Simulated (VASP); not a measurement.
Input of a VASP 6.6.1 run:

Contents of POSCAR:

```
Al3Cu2
1.0
    4.0919516368      0.0000000000      0.0000000000
   -2.0459758184      3.5437340685      0.0000000000
    0.0000000000      0.0000000000      4.9927787000
Al Cu
3 2
Direct
    0.0000000000      0.0000000000      0.0000000000
    0.3333333333      0.6666666667      0.3499253500
    0.6666666667      0.3333333333      0.6500746500
    0.3333333333      0.6666666667      0.8395121300
    0.6666666667      0.3333333333      0.1604878700
```

Contents of INCAR.step1:

```
SYSTEM = Al3Cu2
ALGO = Normal
EDIFF = 1E-4
ENCUT = 520
GGA = PE
ISMEAR = 0
LASPH = .True.
LCHARG = .False.
LREAL = .False.
LWAVE = .True.
NBANDS = 24
NELM = 80
PREC = Accurate
SIGMA = 0.4
```

Contents of INCAR.step2:

```
SYSTEM = Al3Cu2
ALGO = Normal
EDIFF = 1E-7
ENCUT = 520
ISIF = 2
ISMEAR = 0
ISTART = 1
LASPH = .True.
LCHARG = .False.
LMIXTAU = .True.
LREAL = .False.
LWAVE = .False.
METAGGA = R2SCAN
NBANDS = 24
NELM = 80
PREC = Accurate
SIGMA = 0.4
```

Contents of KPOINTS:

```
k-points
0
Gamma
  6 6 4
  0 0 0
```

Potentials or basis: VASP PAW PBE potentials, release 64 (Al, Cu).

Run with:

```sh
$ cat potpaw_PBE.64/Al/POTCAR potpaw_PBE.64/Cu/POTCAR > POTCAR
$ cp INCAR.step1 INCAR
$ mpirun -np 1 vasp_std > vasp.out
$ cp INCAR.step2 INCAR
$ mpirun -np 1 vasp_std > vasp.out
```

Task: What does it give for the pressure?

Result: 0.6 GPa.

Task: Estimate the band gap on the k mesh.

Result: Zero (an odd number of electrons rules out a gap without spin polarisation).

Task: Estimate the largest force.

Result: 0.026 eV/Å.

Forces in eV/Å, atoms in the order of the input:
```
Al   0.000  0.000  0.000
Al   0.000  0.000  0.000
Al   0.000  0.000  0.000
Cu   0.000  0.000  0.026
Cu   0.000  0.000 -0.026
```

Caveat: so wide a smearing shifts energies and pressures; the PAW data sets were made with another functional, which shifts forces and pressure a little.

The r2SCAN single point behind this (5 atoms in its input) needed 2 min on one MPI rank of AMD EPYC 9R45 (Zen 5). The host was shared with other jobs.
